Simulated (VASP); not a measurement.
Runs of VASP 6.6.1 on SiSn2Ge3. The structure is that of space group P6/mmm (No. 191), or close to it. The cells are those of the table. The cell was generated, and may not be a known phase.

| task | cell | k mesh | cutoff (eV) | gap on the mesh (eV) | pressure (GPa) | relaxed volume (Å³/atom) |
| --- | --- | --- | --- | --- | --- | --- |
| single point | a = 5.491, b = 5.491, c = 5.446 Å, angles 90.0, 90.0, 120.0°, 6 atoms | 6 × 6 × 4 | 520 | none | 0.0 | - |
| relaxation of cell and atoms | relaxed from a = 5.573, b = 5.573, c = 5.224 Å, angles 90.0, 90.0, 120.0°, 6 atoms | 6 × 6 × 4 | 600 | none | 0.0 | 23.71 |
| single point | a = 6.554, b = 6.554, c = 3.473 Å, angles 90.0, 90.0, 120.0°, 6 atoms | 3 × 3 × 6 | 520 | none | 19.8 | - |
| relaxation of cell and atoms | relaxed from a = 6.554, b = 6.554, c = 3.473 Å, angles 90.0, 90.0, 120.0°, 6 atoms | 3 × 3 × 6 | 600 | none | 0.0 | (a) |
| single point | a = 5.573, b = 5.573, c = 5.224 Å, angles 90.0, 90.0, 120.0°, 6 atoms | 3 × 3 × 6 | 520 | none | 0.3 | - |

Alike in all rows: level PBE; potentials or basis VASP PAW PBE potentials, release 64 (Si, Sn_d, Ge_d); no spin polarisation; smearing gaussian 0.1 eV.

Estimate the missing entries.

(a) 23.46.

Caveats: some runs use coarse meshes; spin-orbit coupling is left out, which moves the levels of the heavy elements; a cell axis changed by over 15 % at a fixed basis, so the end point is rough (at least some runs).

A k mesh can miss the band edges, and the runs leave out spin-orbit coupling on Ge, Sn.

A gap of «none» marks levels without a gap at the run's occupations.

Wall-clock times with 6 atoms in the input: PBE single point (3 runs), 39 to 96 s each; PBE cell relaxation (2 runs), 7 to 11 min each. They ran on one MPI rank of Intel Xeon 6975P-C (Granite Rapids). Launch command: `mpirun -np 1 vasp_std > vasp.out`. The times give a sense of scale, and aren't a controlled comparison. The hosts were shared with other jobs, which can slow a run.
